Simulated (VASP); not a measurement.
# CoSi2 (P1) in VASP: further runs

Runs on CoSi2. Level: PBE. Tasks: single point.

All numbers are computed with VASP 6.6.1; they aren't measurements. Logs are shortened: lines on timing, memory, paths and dates and some standing lists are left out, and cuts for length are marked.

### Step 1. The cell of the first run

The typed cell holds 12 atoms: a = 5.611 Å, b = 5.611 Å, c = 5.611 Å, α = 90.00°, β = 90.00°, γ = 90.00°.

### Step 2. Single point, PBE

Contents of INCAR:

```
SYSTEM = CoSi2
ALGO = Normal
EDIFF = 1E-7
ENCUT = 520
GGA = PE
ISIF = 2
ISMEAR = -1
LASPH = .True.
LCHARG = .True.
LELF = .True.
LREAL = .False.
LVHAR = .True.
LWAVE = .False.
NBANDS = 46
NELM = 80
PREC = Accurate
SIGMA = 0.24
```

Contents of KPOINTS:

```
k-points
0
Gamma
  2 2 2
  0 0 0
```

Contents of POSCAR:

```
CoSi2
1.0
    5.6114250000      0.0000000000      0.0000000000
    0.0000000000      5.6114250000      0.0000000000
    0.0000000000      0.0000000000      5.6114250000
Co Si
4 8
Direct
    0.0323090837     -0.0179277100      0.0484725359
    0.5058786315      0.5058251692      0.0544603198
    0.4857946065      0.0317922809      0.5378134788
    0.0457103142      0.4913903331      0.5476505522
    0.2637654428      0.2576350927      0.2715531260
    0.7967494888      0.7126532031      0.8320524644
    0.7895677123      0.7396873343      0.3023474429
    0.2993357302      0.2290683739      0.8256013401
    0.7614108716      0.2249339517      0.8047688421
    0.3391473645      0.7346618729      0.3372583613
    0.2670622881      0.7113522857      0.8244608099
    0.7969633382      0.2302267249      0.2804635186
```

Potentials or basis: VASP PAW PBE potentials, release 64 (Co, Si).

Launch:

```bash
$ cat potpaw_PBE.64/Co/POTCAR potpaw_PBE.64/Si/POTCAR > POTCAR
$ mpirun -np 1 vasp_std > vasp.out
```

OUTCAR:

```text
SYSTEM = CoSi2
   EDIFF = 1E-7
   ENCUT = 520
   GGA = PE
   ISIF = 2
   ISMEAR = -1
   LASPH = .True.
   LREAL = .False.
   NELM = 80
   PREC = Accurate

 ion  position               nearest neighbor table
   1  0.032  0.982  0.048-  12 2.32   6 2.35  11 2.37   5 2.38   8 2.39   7 2.39   9 2.46  10 2.74

   2  0.506  0.506  0.054-  11 2.19  10 2.25   5 2.30   8 2.32   6 2.36   7 2.49   9 2.55  12 2.58

   3  0.486  0.032  0.538-  10 2.17   8 2.22   5 2.32   9 2.41  12 2.52  11 2.71   7 2.71   6 3.00
[... 5 lines left out ...]
   6  0.797  0.713  0.832-   1 2.35   2 2.36   4 2.46  11 2.64   7 2.64   9 2.75   9 2.89  11 2.97
                             7 2.98   3 3.00
   7  0.790  0.740  0.302-   1 2.39   4 2.43   2 2.49  10 2.54   6 2.64   3 2.71  12 2.76  12 2.86
                             6 2.98  10 3.09
   8  0.299  0.229  0.826-   3 2.22   2 2.32   1 2.39   5 2.52   4 2.57   9 2.60  11 2.71  11 2.91
                             9 3.02   5 3.12
   9  0.761  0.225  0.805-   3 2.41   1 2.46   2 2.55   8 2.60   4 2.62  12 2.68   6 2.75   6 2.89
                            12 2.95   8 3.02
  10  0.339  0.735  0.337-   3 2.17   2 2.25   4 2.44   7 2.54   5 2.73   1 2.74  11 2.77  11 2.91
                             5 2.99   7 3.09
  11  0.267  0.711  0.824-   2 2.19   4 2.34   1 2.37   6 2.64   3 2.71   8 2.71  10 2.77  10 2.91
                             8 2.91   6 2.97
  12  0.797  0.230  0.280-   1 2.32   4 2.52   3 2.52   2 2.58   5 2.62   9 2.68   7 2.76   7 2.86
                             9 2.95   5 3.00

  LATTYP: Found a simple cubic cell.
 ALAT       =     5.6114250000

  Lattice vectors:

 A1 = (   5.6114250000,   0.0000000000,   0.0000000000)
 A2 = (   0.0000000000,   5.6114250000,   0.0000000000)
 A3 = (   0.0000000000,   0.0000000000,   5.6114250000)

Analysis of symmetry for initial positions (statically):
=====================================================================
 Subroutine PRICEL returns:
 Original cell was already a primitive cell.

 Routine SETGRP: Setting up the symmetry group for a
 simple cubic supercell.

 Subroutine GETGRP returns: Found  1 space group operations
 (whereof  1 operations were pure point group operations)
 out of a pool of 48 trial point group operations.

The static configuration has the point symmetry C_1 .

Analysis of symmetry for dynamics (positions and initial velocities):
=====================================================================
 Subroutine PRICEL returns:
 Original cell was already a primitive cell.

[... 121 lines left out ...]
   NELECT =      68.0000    total number of electrons
   NUPDOWN=      -1.0000    fix difference up-down
   EMIN   =  10.00;   EMAX   =-10.00  energy-range for DOS
   EFERMI =   0.00;   METHOD = LEGACY
   ISMEAR =    -1;   SIGMA  =   0.24  broadening in eV -4-tet -1-fermi 0-gaus
   EFERMI_NEDOS =   21; number of points for ismear=-14 and -15
   IALGO  =     38    algorithm
   IMIX   =      4    mixing-type and parameters
     AMIX     =   0.40;   BMIX     =  1.00
     AMIX_MAG =   1.60;   BMIX_MAG =  1.00
  volume/ion in A,a.u.               =      14.72        99.37
  Fermi-wavevector in a.u.,A,eV,Ry     =   1.190798  2.250281 19.293049  1.417999
  Thomas-Fermi vector in A             =   2.326874
   LORBIT       =      0    0 simple, 1 ext, 2 COOP (PROOUT), +10 PAW based schemes
   GGA     = PE    functional components
   LHFCALC =     F    Hartree Fock is set to
   AEXX    =    0.0000 exact exchange contribution
   IVDW    =     0    specifies the selected vdW correction
   LEPSILON=     F    determine dielectric tensor
   LRPA    =     F    only Hartree local field effects (RPA)
 non-spin polarized calculation
  energy-cutoff  :      520.00
  volume of cell :      176.69
 maximum number of plane-waves:      4780
 NGX is ok and might be reduce to    42
   NGX = 21   NGY = 21   NGZ = 21

 number of electron      68.0000009 magnetization

 Free energy of the ion-electron system (eV)
  ---------------------------------------------------
  ext. energy  EPLUGINS =         0.00000000
  ---------------------------------------------------
  free energy    TOTEN  =       -74.33797514 eV

  energy without entropy =      -73.04373525  energy(sigma->0) =      -73.69085519

 E-fermi :   8.4534     XC(G=0): -11.0925

 val. band max:        8.4352566741   @ k =   0.5000   0.5000   0.5000
 cond. band min:       8.5667979452   @ k =   0.5000   0.0000   0.0000
 fundamental gap:      0.1315412711
 Fermi energy:         8.4534241789

 k-point     1 :       0.0000    0.0000    0.0000
  band No.  band energies     occupation
      1      -3.8554      2.00000
      2      -0.4909      2.00000
      3      -0.2870      2.00000
      4      -0.2649      2.00000
      5       1.1801      2.00000
      6       1.7633      2.00000
[... 381 lines left out ...]
     45      11.3284      0.00001
     46      11.4149      0.00001

------------------------ aborting loop because EDIFF is reached ----------------------------------------

  FORCE on cell =-STRESS in cart. coord.  units (eV):
  Direction    XX          YY          ZZ          XY          YZ          ZX
  --------------------------------------------------------------------------------------
  -------------------------------------------------------------------------------------
  Total      -11.7440023    -11.1027318    -10.0407505      0.3081969      3.0206921      0.2694659
  in kB     -106.4896068   -100.6748385    -91.0452448      2.7945977     27.3903481      2.4434016
  external PRESSURE =     -99.4032300 kB  Pullay stress =       0.0000000 kB

 VOLUME and BASIS-vectors are now :
 -----------------------------------------------------------------------------
  energy-cutoff  :      520.00
  volume of cell :      176.69
      direct lattice vectors                 reciprocal lattice vectors
     5.611425000  0.000000000  0.000000000     0.178207853  0.000000000  0.000000000
     0.000000000  5.611425000  0.000000000     0.000000000  0.178207853  0.000000000
     0.000000000  0.000000000  5.611425000     0.000000000  0.000000000  0.178207853

 POSITION                                       TOTAL-FORCE (eV/Angst)
 -----------------------------------------------------------------------------------
      0.18130      5.51082      0.27200        -0.085553     -0.030584     -0.138091
      2.83870      2.83840      0.30560         1.940553     -0.853098      0.326187
      2.72600      0.17840      3.01790         1.576140     -0.089914      0.178655
      0.25650      2.75740      3.07310        -0.524445     -0.303656      0.127763
      1.48010      1.44570      1.52380        -0.181041     -0.292437      0.524620
      4.47090      3.99900      4.66900         0.079810      0.035869     -0.449174
      4.43060      4.15070      1.69660        -0.056857     -0.022835      0.144389
      1.67970      1.28540      4.63280        -0.821544      0.345083     -0.058790
      4.27260      1.26220      4.51590         0.380360      0.318557     -0.158783
      1.90310      4.12250      1.89250        -1.506838     -0.377968     -0.403649
      1.49860      3.99170      4.62640        -0.349618      0.921650     -0.790241
      4.47210      1.29190      1.57380        -0.450966      0.349333      0.697114
 -----------------------------------------------------------------------------------
    total drift:                                0.000079     -0.000579      0.000395

  FREE ENERGIE OF THE ION-ELECTRON SYSTEM (eV)
  ---------------------------------------------------
  free  energy   TOTEN  =       -74.3379751402 eV

  energy  without entropy=      -73.0437352469  energy(sigma->0) =      -73.69085519
```

stdout:

```text
POSCAR found type information on POSCAR CoSi
 POSCAR found :  2 types and      12 ions
 scaLAPACK will be used
 LDA part: xc-table for (Slater+PW92), standard interpolation
 POSCAR, INCAR and KPOINTS ok, starting setup
 FFT: planning ... GRIDC
 FFT: planning ... GRID_SOFT
 FFT: planning ... GRID
 WAVECAR not read
 entering main loop
```

Wall time 1.8 min (1 thread of AMD EPYC 7R43 (Zen 3), shared host); peak memory 0.23 GiB.

Results:

```yaml
Free_energy: -74.3380 eV
Pressure: -9.9 GPa
Largest_force: 2.145 eV/Å
Band_gap_on_the_k_mesh: zero (bands 34 and 35 overlap by 0.55 eV)
```

Forces on the atoms (eV/Å):
```
Co  -0.086 -0.031 -0.138
Co   1.941 -0.853  0.326
Co   1.576 -0.090  0.179
Co  -0.524 -0.304  0.128
Si  -0.181 -0.292  0.525
Si   0.080  0.036 -0.449
Si  -0.057 -0.023  0.144
Si  -0.822  0.345 -0.059
Si   0.380  0.319 -0.159
Si  -1.507 -0.378 -0.404
Si  -0.350  0.922 -0.790
Si  -0.451  0.349  0.697
```

Caveat: the k points lie up to 0.56 Å⁻¹ apart, too coarse for converged energies and pressures of a metal; the run has no spin polarisation; forces of over 1 eV/Å act on the atoms, so gaps and moduli don't describe the material at rest.

### Step 3. Single point, PBE

Contents of INCAR:

```
PREC = Accurate
ENCUT = 520
EDIFF = 1E-6
ISMEAR = -1
SIGMA = 0.24
LREAL = F
LASPH = T
NELM = 60
ALGO = Normal
ISIF = 2
LWAVE = F
LCHARG = F
GGA = PE
NBANDS = 46
```

Contents of KPOINTS:

```
Automatic mesh
0
Gamma
  2 2 2
```

Contents of POSCAR:

```
CoSi2
1.0
    5.6114250000      0.0000000000      0.0000000000
    0.0000000000      5.6114250000      0.0000000000
    0.0000000000      0.0000000000      5.6114250000
Co Si
4 8
Direct
   -0.0145595816      0.1509064097      0.0034215908
    0.4734982647      0.6245472407      0.1153004807
    0.5214005355      0.1580347238      0.5884423297
    0.0131160980      0.6197534494      0.5760390632
    0.2395469956      0.3513367817      0.3143230106
    0.7009271264      0.8793488285      0.8595321153
    0.7687173935      0.8472892358      0.3579482930
    0.2736737994      0.3483250689      0.8667851749
    0.7618385704      0.3876733628      0.8234272043
    0.1674440984      0.9044939565      0.2853998761
    0.2956290069      0.8984705311      0.8298248662
    0.7593793020      0.3912553407      0.3255857469
```

Potentials or basis: VASP PAW PBE potentials, release 64 (Co, Si).

Launch:

```bash
$ cat potpaw_PBE.64/Co/POTCAR potpaw_PBE.64/Si/POTCAR > POTCAR
$ mpirun -np 1 vasp_std > vasp.out
```

Wall time 1.7 min (1 thread of AMD EPYC 7R43 (Zen 3), shared host); peak memory 0.23 GiB.

The run converged. Its results:

```yaml
Free_energy: -73.0895 eV
Pressure: -6.6 GPa
Largest_force: 3.552 eV/Å
Band_gap_on_the_k_mesh: zero (bands 34 and 35 overlap by 0.31 eV)
```

Forces on the atoms (eV/Å):
```
Co   0.069 -2.306  2.701
Co   0.494  0.642 -0.320
Co  -0.126 -0.708 -0.430
Co   0.765  0.018  0.305
Si  -0.189  0.146  0.648
Si   1.909 -0.458 -0.209
Si  -2.245  0.835 -0.406
Si   0.873  2.055 -1.534
Si  -1.283  1.711 -0.633
Si   2.291 -0.412  0.257
Si  -2.368 -1.000 -0.218
Si  -0.190 -0.523 -0.162
```

Stress tensor (GPa, compression positive):
```
-1.74  1.17  1.48
 1.17 -8.15 -4.47
 1.48 -4.47 -9.92
```

Levels at points of the mesh, in eV from the Fermi level:
```
           k point  band 30  band 31  band 32  band 33  band 34  band 35  band 36  band 37  band 38  band 39
(0.00, 0.00, 0.00)    -1.37    -1.32    -1.22    -1.20    -0.20     0.49     0.60     0.77     1.56     1.97
(0.50, 0.00, 0.00)    -0.95    -0.60    -0.55    -0.46    -0.39    -0.17    -0.09     0.51     0.68     2.26
(0.00, 0.50, 0.00)    -0.91    -0.75    -0.67    -0.50    -0.32    -0.06     0.10     0.35     0.85     1.82
(0.00, 0.00, 0.50)    -1.00    -0.80    -0.61    -0.40    -0.29    -0.14     0.15     0.45     0.81     2.03
(0.50, 0.50, 0.00)    -0.99    -0.81    -0.78    -0.24    -0.04     0.05     0.25     1.33     1.66     1.78
(0.00, 0.50, 0.50)    -1.21    -0.97    -0.69    -0.52    -0.04     0.35     0.57     1.08     1.60     1.86
(0.50, 0.00, 0.50)    -1.34    -0.91    -0.89    -0.28    -0.09     0.30     0.46     1.31     1.56     2.15
(0.50, 0.50, 0.50)    -0.77    -0.67    -0.20     0.07     0.14     0.42     0.52     1.04     1.38     1.78
```

Caveat: the k points lie up to 0.56 Å⁻¹ apart; the run has no spin polarisation; forces of over 1 eV/Å act on the atoms, so gaps and moduli don't describe the material at rest.

### Step 4. Single point, PBE

Contents of INCAR:

```
SYSTEM = CoSi2
PREC = Accurate
ENCUT = 520
EDIFF = 1E-6
ISMEAR = -1
SIGMA = 0.24
LREAL = .FALSE.
LASPH = .TRUE.
NELM = 80
ALGO = Normal
ISIF = 2
LWAVE = .FALSE.
LCHARG = .FALSE.
GGA = PE
NBANDS = 46
```

Contents of KPOINTS:

```
Automatic mesh
0
G
  2 2 2
  0 0 0
```

Contents of POSCAR:

```
CoSi2
1.0
    5.6114250000      0.0000000000      0.0000000000
    0.0000000000      5.6114250000      0.0000000000
    0.0000000000      0.0000000000      5.6114250000
Co Si
4 8
Direct
   -0.0091420628      0.1753387063     -0.0359445239
    0.5328058381      0.6822509434     -0.0060768878
    0.4750130314      0.2013035904      0.5111714048
   -0.0313289405      0.6452015308      0.4996769983
    0.2304762159      0.3829152132      0.2546233800
    0.7668462111      0.9765968537      0.7429307172
    0.8029867636      0.9445194402      0.2133504413
    0.2250052349      0.4612375644      0.7830631257
    0.7201201121      0.4193408983      0.7367825463
    0.2364818206      0.9363575206      0.2345215342
    0.2335592118      0.9486895040      0.7291908918
    0.7379587182      0.4252039366      0.2404558557
```

Launch:

```bash
$ cat potpaw_PBE.64/Co/POTCAR potpaw_PBE.64/Si/POTCAR > POTCAR
$ mpirun -np 1 vasp_std > vasp.out
```

Run time: 98 s. Hardware: 1 thread of AMD EPYC 7R43 (Zen 3), shared host; peak memory 0.23 GiB.

It converged, with:

* Free energy: -73.8578 eV
* Pressure: -8.7 GPa
* Largest force: 2.991 eV/Å
* Band gap on the k mesh: zero (bands 34 and 35 overlap by 0.13 eV)

Forces in eV/Å, atoms in the order of the input:
```
Co   1.489  1.912  1.484
Co  -0.935  0.671  0.075
Co   0.090 -0.968 -0.482
Co   0.783  1.389 -0.215
Si  -0.374  1.351 -0.463
Si  -1.766 -2.089 -1.209
Si  -1.836 -1.220  0.892
Si   0.673  0.089 -0.638
Si   0.531  0.523  0.438
Si   0.913 -0.515  0.107
Si   0.395 -0.915  0.027
Si   0.037 -0.227 -0.015
```

Stress tensor (GPa, compression positive):
```
-8.54  3.35  2.17
 3.35 -8.08  0.11
 2.17  0.11 -9.62
```

Levels at points of the mesh, in eV from the Fermi level:
```
           k point  band 31  band 32  band 33  band 34  band 35  band 36  band 37  band 38
(0.00, 0.00, 0.00)    -1.19    -1.16    -1.07    -0.37     0.69     0.72     0.94     1.85
(0.50, 0.00, 0.00)    -0.70    -0.60    -0.43    -0.26    -0.16     0.12     0.39     0.91
(0.00, 0.50, 0.00)    -0.65    -0.59    -0.41    -0.12    -0.04     0.00     0.27     0.77
(0.00, 0.00, 0.50)    -0.75    -0.53    -0.41    -0.37    -0.10     0.02     0.48     0.83
(0.50, 0.50, 0.00)    -1.04    -0.79    -0.22    -0.05     0.05     0.65     1.42     1.81
(0.00, 0.50, 0.50)    -0.95    -0.76    -0.29    -0.03     0.13     0.54     1.41     1.82
(0.50, 0.00, 0.50)    -1.03    -0.85    -0.30    -0.14     0.30     0.68     1.51     1.57
(0.50, 0.50, 0.50)    -0.63    -0.38    -0.23    -0.06     0.58     0.64     1.30     1.87
```

Caveat: the k points lie up to 0.56 Å⁻¹ apart; the run has no spin polarisation; forces of over 1 eV/Å act on the atoms, so gaps and moduli don't describe the material at rest.

### Step 5. Overview

| cell | gap on the mesh (eV) | pressure (GPa) | largest force (eV/Å) |
| --- | --- | --- | --- |
| as given, atomic positions A | none | -9.9 | 2.14 |
| as given, atomic positions B | none | -6.6 | 3.55 |
| as given, atomic positions C | none | -8.7 | 2.99 |

Alike in all rows: task single point; level PBE; potentials or basis VASP PAW PBE potentials, release 64 (Co, Si); no spin polarisation; k mesh 2 × 2 × 2; cutoff (eV) 520; smearing fermi-dirac 0.24 eV.

Caveats: all runs use coarse meshes; the run has no spin polarisation; forces of over 1 eV/Å act on the atoms, so gaps and moduli don't describe the material at rest.

Total energies depend on the potentials used, so only differences within one code and one set of settings carry meaning.
